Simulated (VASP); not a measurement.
Wanted: the native input for a VASP 6.6.1 run.

```yaml
Task: single point
Functional: r2SCAN
Dispersion: rVV10
Potentials_or_basis: VASP PAW PBE potentials, release 64 (S, W_sv, Se, B, P)
Cutoff: 460 eV
k_mesh: 12 × 12 × 1
Occupations: gaussian, width 0.04 eV
Spin: no spin polarisation
Dipole_correction: yes
Further_INCAR_settings: ALGO = Normal; EDIFF = 1e-06; NBANDS = 25
```

System: BPWSeS (an interface model).

```
S W Se B P
1.0
     3.21758    0.00000    0.00000
    -1.60879    2.78651    0.00000
     0.00000    0.00000   21.40000
S W Se B P
1 1 1 1 1
Direct
  0.66667 0.33333 0.33786
  0.33333 0.66667 0.40962
  0.66667 0.33333 0.48925
  0.33333 0.66667 0.66736
  0.66667 0.33333 0.66741
```

The input as run:

POSCAR

```
BPWSeS
1.0
    3.2175800203      0.0000000000      0.0000000000
   -1.6087900101      2.7865060363      0.0000000000
    0.0000000000      0.0000000000     21.4000000000
S W Se B P
1 1 1 1 1
Direct
    0.6666666667      0.3333333333      0.3378616783
    0.3333333333      0.6666666667      0.4096184032
    0.6666666667      0.3333333333      0.4892460823
    0.3333333333      0.6666666667      0.6673634016
    0.6666666667      0.3333333333      0.6674057617
```

INCAR.step1

```
SYSTEM = BPWSeS
PREC = Accurate
ENCUT = 460
ISMEAR = 0
SIGMA = 0.04
LREAL = .False.
LASPH = .True.
NELM = 120
LDIPOL = .True.
IDIPOL = 3
DIPOL = 0.5 0.5 0.514
NBANDS = 25
GGA = PE
ALGO = Normal
EDIFF = 1E-5
LWAVE = .True.
LCHARG = .False.
GGA_COMPAT = .False.
NELMDL = -8
```

INCAR.step2

```
SYSTEM = BPWSeS
PREC = Accurate
ENCUT = 460
EDIFF = 1E-6
ISMEAR = 0
SIGMA = 0.04
LREAL = .False.
LASPH = .True.
NELM = 120
ALGO = Normal
ISIF = 2
LWAVE = .False.
LCHARG = .False.
LDIPOL = .True.
IDIPOL = 3
DIPOL = 0.5 0.5 0.514
METAGGA = R2SCAN
LMIXTAU = .True.
LUSE_VDW = .True.
IVDW_NL = 2
BPARAM = 11.95
CPARAM = 0.0093
NBANDS = 25
ISTART = 1
GGA_COMPAT = .False.
```

KPOINTS

```
regular mesh
0
Gamma
  12 12 1
  0 0 0
```

Potentials or basis: VASP PAW PBE potentials, release 64 (S, W_sv, Se, B, P).

Command:

```sh
$ cat potpaw_PBE.64/S/POTCAR potpaw_PBE.64/W_sv/POTCAR potpaw_PBE.64/Se/POTCAR potpaw_PBE.64/B/POTCAR potpaw_PBE.64/P/POTCAR > POTCAR
$ cp INCAR.step1 INCAR
$ mpirun -np 1 vasp_std > vasp.out
$ cp INCAR.step2 INCAR
$ mpirun -np 1 vasp_std > vasp.out
```

Results of the run:

```yaml
Largest_force: 0.088 eV/Å
Band_gap_on_the_k_mesh: 1.00 eV
```

Caveat: the PAW data sets were made with another functional, which shifts forces and pressure a little; spin-orbit coupling is left out, which moves the levels of the heavy elements.

Wall time 15 min on 1 thread of Intel Xeon 8259CL (shared host), peak memory 0.68 GiB.
